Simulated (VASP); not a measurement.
# LaWO4 (P1) in VASP: single point with PBE

Aim: the single point of LaWO4 with PBE.

Everything below comes from runs of VASP 6.6.1. Logs are shortened: lines on timing, memory, paths and dates and some standing lists are left out, and cuts for length are marked.

### 1 The cell of the first run

The typed cell holds 12 atoms: a = 5.566 Å, b = 5.569 Å, c = 7.301 Å, α = 67.56°, β = 67.59°, γ = 89.99°.

### 2 Single point, PBE

File INCAR:

```
  PREC = Accurate
  ENCUT = 520
  EDIFF = 1E-6
  ISMEAR = 0
  SIGMA = 0.1
  LREAL = F
  LASPH = T
  NELM = 100
  ALGO = Normal
  ISIF = 2
  LWAVE = F
  LCHARG = F
  GGA = PE
  NBANDS = 61
```

File KPOINTS:

```
regular mesh
0
Gamma
  3 3 3
```

File POSCAR:

```
LaWO4
1.0
    0.0005830000      5.5662100000      0.0002200000
    5.5688450000      0.0005830000     -0.0010490000
    2.7858720000      2.7831540000     -6.1477960000
W La O
2 2 8
Direct
    0.3796148934      0.1313129767      0.7431353884
    0.6267955222      0.8811904432      0.2501186647
    0.8681894191      0.6290932509      0.7426152531
    0.1220543732      0.3791036234      0.2593136097
    0.2282034661      0.3544499407      0.5677838671
    0.8348722729      0.2117792994      0.0912576662
    0.7016098998      0.0484361469      0.5783096161
    0.5493279130      0.7095575309      0.0923577370
    0.7582067629      0.6295743171      0.4232101036
    0.1365326528      0.8140574664      0.9222083965
    0.2944404106      0.9333279997      0.4148878258
    0.4107120230      0.2881952479      0.9114337951
```

Potentials or basis: VASP PAW PBE potentials, release 64 (W_sv, La, O).

Command:

```sh
> cat potpaw_PBE.64/W_sv/POTCAR potpaw_PBE.64/La/POTCAR potpaw_PBE.64/O/POTCAR > POTCAR
> mpirun -np 1 vasp_std > vasp.out
```

OUTCAR:

```text
PREC = Accurate
   ENCUT = 520
   EDIFF = 1E-6
   ISMEAR = 0
   LREAL = F
   LASPH = T
   NELM = 100
   ISIF = 2
   GGA = PE

 ion  position               nearest neighbor table
   1  0.380  0.131  0.743-  12 1.81   5 1.87  10 1.88   7 1.91
   2  0.627  0.881  0.250-   6 1.85   9 1.86  11 1.88   8 1.91
   3  0.868  0.629  0.743-   7 2.54  11 2.61   9 2.63   6 2.65   8 2.70  12 2.73   5 2.74  10 2.75

   4  0.122  0.379  0.259-   5 2.49   8 2.57   7 2.62   9 2.63  11 2.66  12 2.68  10 2.69   6 2.70

   5  0.228  0.354  0.568-   1 1.87   4 2.49   3 2.74
   6  0.835  0.212  0.091-   2 1.85   3 2.65   4 2.70
   7  0.702  0.048  0.578-   1 1.91   3 2.54   4 2.62
   8  0.549  0.710  0.092-   2 1.91   4 2.57   3 2.70
   9  0.758  0.630  0.423-   2 1.86   3 2.63   4 2.63
  10  0.137  0.814  0.922-   1 1.88   4 2.69   3 2.75
  11  0.294  0.933  0.415-   2 1.88   3 2.61   4 2.66
  12  0.411  0.288  0.911-   1 1.81   4 2.68   3 2.73

  LATTYP: Found a triclinic cell.
 ALAT       =     5.5688451293
 B/A-ratio  =     1.4140270500
 C/A-ratio  =     1.3106199482
 COS(alpha) =     0.0000778683
 COS(beta)  =     0.3811016785
 COS(gamma) =     0.7073480823

  Lattice vectors:

 A1 = (   5.5688450000,   0.0005830000,  -0.0010490000)
 A2 = (   5.5694280000,   5.5667930000,  -0.0008290000)
 A3 = (   2.7829730000,  -2.7825710000,   6.1467470000)

Analysis of symmetry for initial positions (statically):
=====================================================================
 Subroutine PRICEL returns:
 Original cell was already a primitive cell.

 Routine SETGRP: Setting up the symmetry group for a
 triclinic supercell.

 Subroutine GETGRP returns: Found  1 space group operations
 (whereof  1 operations were pure point group operations)
 out of a pool of  2 trial point group operations.

The static configuration has the point symmetry C_1 .

Analysis of symmetry for dynamics (positions and initial velocities):
=====================================================================
 Subroutine PRICEL returns:
 Original cell was already a primitive cell.

 Routine SETGRP: Setting up the symmetry group for a
 triclinic supercell.

 Subroutine GETGRP returns: Found  1 space group operations
 (whereof  1 operations were pure point group operations)
 out of a pool of  2 trial point group operations.

The dynamic configuration has the point symmetry C_1 .

 Subroutine INISYM returns: Found  1 space group operations
 (whereof  1 operations are pure point group operations),
 and found     1 'primitive' translations

----------------------------------------------------------------------------------------

                                     Primitive cell

  volume of cell :     190.5526

  direct lattice vectors                    reciprocal lattice vectors
     0.000583000  5.566210000  0.000220000    -0.000003488  0.179652243  0.081328356
     5.568845000  0.000583000 -0.001049000     0.179585779 -0.000022026  0.081369273
     2.785872000  2.783154000 -6.147796000    -0.000030643  0.000006433 -0.162670893

  length of vectors
     5.566210035  5.568845129  7.300850954     0.197203524  0.197159862  0.162670896

  position of ions in fractional coordinates (direct lattice)
     0.379614893  0.131312977  0.743135388
     0.626795522  0.881190443  0.250118665
     0.868189419  0.629093251  0.742615253
     0.122054373  0.379103623  0.259313610
     0.228203466  0.354449941  0.567783867
     0.834872273  0.211779299  0.091257666
     0.701609900  0.048436147  0.578309616
     0.549327913  0.709557531  0.092357737
     0.758206763  0.629574317  0.423210104
     0.136532653  0.814057466  0.922208396
     0.294440411  0.933328000  0.414887826
     0.410712023  0.288195248  0.911433795

  ion indices of the primitive-cell ions
   primitive index   ion index
                 1           1
                 2           2
                 3           3
                 4           4
                 5           5
                 6           6
                 7           7
                 8           8
                 9           9
                10          10
                11          11
                12          12

----------------------------------------------------------------------------------------

 KPOINTS: regular mesh

Automatic generation of k-mesh.
 Grid dimensions read from file:
 generate k-points for:    3    3    3

 Generating k-lattice:

  Cartesian coordinates                     Fractional coordinates (reciprocal lattice)
    -0.000001163  0.059884081  0.027109452     0.333333333  0.000000000  0.000000000
     0.059861926 -0.000007342  0.027123091     0.000000000  0.333333333  0.000000000
    -0.000010214  0.000002144 -0.054223631     0.000000000  0.000000000  0.333333333

  Length of vectors
     0.065734508  0.065719954  0.054223632

  Shift w.r.t. Gamma in fractional coordinates (k-lattice)
     0.000000000  0.000000000  0.000000000

 Subroutine IBZKPT returns following result:
 ===========================================

 Found     14 irreducible k-points:

 Following reciprocal coordinates:
            Coordinates               Weight
  0.000000  0.000000  0.000000      1.000000
  0.333333  0.000000  0.000000      2.000000
  0.000000  0.333333  0.000000      2.000000
  0.333333  0.333333 -0.000000      2.000000
 -0.333333  0.333333 -0.000000      2.000000
 -0.000000  0.000000  0.333333      2.000000
  0.333333 -0.000000  0.333333      2.000000
 -0.333333  0.000000  0.333333      2.000000
  0.000000  0.333333  0.333333      2.000000
  0.333333  0.333333  0.333333      2.000000
 -0.333333  0.333333  0.333333      2.000000
  0.000000 -0.333333  0.333333      2.000000
  0.333333 -0.333333  0.333333      2.000000
 -0.333333 -0.333333  0.333333      2.000000
   k-points           NKPTS =     14   k-points in BZ     NKDIM =     14   number of bands    NBANDS=     61
   number of dos      NEDOS =    301   number of ions     NIONS =     12
   total plane-waves  NPLWV =  95256
   dimension x,y,z NGX =    42 NGY =   42 NGZ =   54
   dimension x,y,z NGXF=    84 NGYF=   84 NGZF=  108
   ions per type =               2   2   8
   NGX,Y,Z   is equivalent  to a cutoff of  12.54, 12.54, 12.30 a.u.
   NGXF,Y,Z  is equivalent  to a cutoff of  25.09, 25.08, 24.59 a.u.
 SYSTEM =  unknown system
   PREC   = accura    normal or accurate (medium, high low for compatibility)
   ISTART =      0    job   : 0-new  1-cont  2-samecut
   ICHARG =      2    charge: 1-file 2-atom 10-const
   ISPIN  =      1    spin polarized calculation?
   LNONCOLLINEAR =      F non collinear calculations
   LSORBIT =      F    spin-orbit coupling
   LASPH  =      T    aspherical Exc in radial PAW
   ENCUT  =  520.0 eV  38.22 Ry    6.18 a.u.  10.35 10.35 13.57*2*pi/ulx,y,z
   NELM   =    100;   NELMIN=  2; NELMDL= -5     # of ELM steps
   EDIFF  = 0.1E-05   stopping-criterion for ELM
   LREAL  =      F    real-space projection
   EDIFFG = 0.1E-04   stopping-criterion for IOM
   NSW    =      0    number of steps for IOM
   IBRION =     -1    ionic relax: 0-MD 1-quasi-New 2-CG
   NFREE  =      0    steps in history (QN), initial steepest desc. (CG)
   ISIF   =      2    stress and relaxation
   ISYM   =      2    0-nonsym 1-usesym 2-fastsym
   POTIM  = 0.5000    time-step for ionic-motion
   TEBEG  =    0.0;   TEEND  =   0.0 temperature during run
   PSTRESS=    0.0 pullay stress
   NELECT =      98.0000    total number of electrons
   NUPDOWN=      -1.0000    fix difference up-down
   EMIN   =  10.00;   EMAX   =-10.00  energy-range for DOS
   EFERMI =   0.00;   METHOD = LEGACY
   ISMEAR =     0;   SIGMA  =   0.10  broadening in eV -4-tet -1-fermi 0-gaus
   EFERMI_NEDOS =   21; number of points for ismear=-14 and -15
   IALGO  =     38    algorithm
   IMIX   =      4    mixing-type and parameters
     AMIX     =   0.40;   BMIX     =  1.00
     AMIX_MAG =   1.60;   BMIX_MAG =  1.00
  volume/ion in A,a.u.               =      15.88       107.16
  Fermi-wavevector in a.u.,A,eV,Ry     =   1.311632  2.478624 23.407160  1.720378
  Thomas-Fermi vector in A             =   2.442080
   LORBIT       =      0    0 simple, 1 ext, 2 COOP (PROOUT), +10 PAW based schemes
   GGA     = PE    functional components
   LHFCALC =     F    Hartree Fock is set to
   AEXX    =    0.0000 exact exchange contribution
   IVDW    =     0    specifies the selected vdW correction
   LEPSILON=     F    determine dielectric tensor
   LRPA    =     F    only Hartree local field effects (RPA)
 non-spin polarized calculation
 Gauss-broadening in eV      SIGMA  =   0.10
  energy-cutoff  :      520.00
  volume of cell :      190.55
 maximum number of plane-waves:      5151
 NGX is ok and might be reduce to    42
   NGX = 21   NGY = 21   NGZ = 27

 number of electron      97.9999998 magnetization

 Free energy of the ion-electron system (eV)
  ---------------------------------------------------
  ext. energy  EPLUGINS =         0.00000000
  ---------------------------------------------------
  free energy    TOTEN  =      -105.95206240 eV

  energy without entropy =     -105.87744262  energy(sigma->0) =     -105.91475251

 E-fermi :   7.3136     XC(G=0): -10.0382

 val. band max:        7.3075673813   @ k =   0.0000  -0.3333   0.3333
 cond. band min:       7.3136839735   @ k =   0.3333   0.3333   0.3333
 fundamental gap:      0.0061165923
 Fermi energy:         7.3136044183

 k-point     1 :       0.0000    0.0000    0.0000
  band No.  band energies     occupation
      1     -69.7636      2.00000
      2     -69.6955      2.00000
      3     -34.2054      2.00000
      4     -34.1589      2.00000
      5     -34.0755      2.00000
      6     -34.0207      2.00000
[... 885 lines left out ...]
     60       8.1991      0.00000
     61       8.2673      0.00000

------------------------ aborting loop because EDIFF is reached ----------------------------------------

  FORCE on cell =-STRESS in cart. coord.  units (eV):
  Direction    XX          YY          ZZ          XY          YZ          ZX
  --------------------------------------------------------------------------------------
  -------------------------------------------------------------------------------------
  Total       -7.4508398     -8.3368616    -11.5918460     -0.3894670     -0.9198312     -0.4258655
  in kB      -62.6470961    -70.0968192    -97.4649186     -3.2746612     -7.7339943     -3.5807023
  external PRESSURE =     -76.7362780 kB  Pullay stress =       0.0000000 kB

 VOLUME and BASIS-vectors are now :
 -----------------------------------------------------------------------------
  energy-cutoff  :      520.00
  volume of cell :      190.55
      direct lattice vectors                 reciprocal lattice vectors
     0.000583000  5.566210000  0.000220000    -0.000003488  0.179652243  0.081328356
     5.568845000  0.000583000 -0.001049000     0.179585779 -0.000022026  0.081369273
     2.785872000  2.783154000 -6.147796000    -0.000030643  0.000006433 -0.162670893

 POSITION                                       TOTAL-FORCE (eV/Angst)
 -----------------------------------------------------------------------------------
      2.80176      4.18135     -4.56870        -1.326120     -0.469255      0.550549
      5.60438      4.18551     -1.53847        -0.836906     -1.082290      0.358730
      5.57266      6.89970     -4.56592         0.227544      0.144145     -0.287398
      2.83365      1.40131     -1.59458        -0.084977     -0.099504      0.365048
      3.55578      2.85067     -3.49094         0.169626     -0.487909     -0.569385
      1.43409      4.90118     -0.56107         0.295608      0.091667     -0.044707
      1.88124      5.51486     -3.55523         0.160708     -0.041527     -0.619972
      4.20903      3.31513     -0.56842         0.380395      0.309333     -0.235440
      4.68545      5.39856     -2.60230        -0.230425      1.026592     -0.033109
      7.10259      3.32709     -5.67037        -0.009997      0.128096      0.609150
      6.35356      2.79416     -2.55156         0.172636     -0.292460      0.230736
      4.14429      4.82294     -5.60352         1.081909      0.773111     -0.324202
 -----------------------------------------------------------------------------------
    total drift:                               -0.000088     -0.000121     -0.000917

  FREE ENERGIE OF THE ION-ELECTRON SYSTEM (eV)
  ---------------------------------------------------
  free  energy   TOTEN  =      -105.9520624038 eV

  energy  without entropy=     -105.8774426162  energy(sigma->0) =     -105.91475251
```

Run time: 6.7 min. Hardware: 1 thread of AMD EPYC 7R13 (Zen 3), shared host; peak memory 0.35 GiB.

What came out:

- Free energy: -105.9521 eV
- Pressure: -7.7 GPa
- Largest force: 1.511 eV/Å
- Band gap on the k mesh: zero (band 49 reaches 7.37 eV, above the bottom of band 50 at 7.25 eV)

Forces in eV/Å, atoms in the order of the input:
```
W   -1.326 -0.469  0.551
W   -0.837 -1.082  0.359
La   0.228  0.144 -0.287
La  -0.085 -0.100  0.365
O    0.170 -0.488 -0.569
O    0.296  0.092 -0.045
O    0.161 -0.042 -0.620
O    0.380  0.309 -0.235
O   -0.230  1.027 -0.033
O   -0.010  0.128  0.609
O    0.173 -0.292  0.231
O    1.082  0.773 -0.324
```

Levels at points of the mesh, in eV from the Fermi level:
```tsv
k point	band 45	band 46	band 47	band 48	band 49	band 50	band 51	band 52	band 53	band 54
(0.00, 0.00, 0.00)	-4.81	-4.60	-4.22	-4.13	0.04	0.11	0.15	0.26	0.59	0.65
```

Caveat: the k points lie up to 0.41 Å⁻¹ apart; spin-orbit coupling is left out, which moves the levels of the heavy elements; forces of over 1 eV/Å act on the atoms, so gaps and moduli don't describe the material at rest.
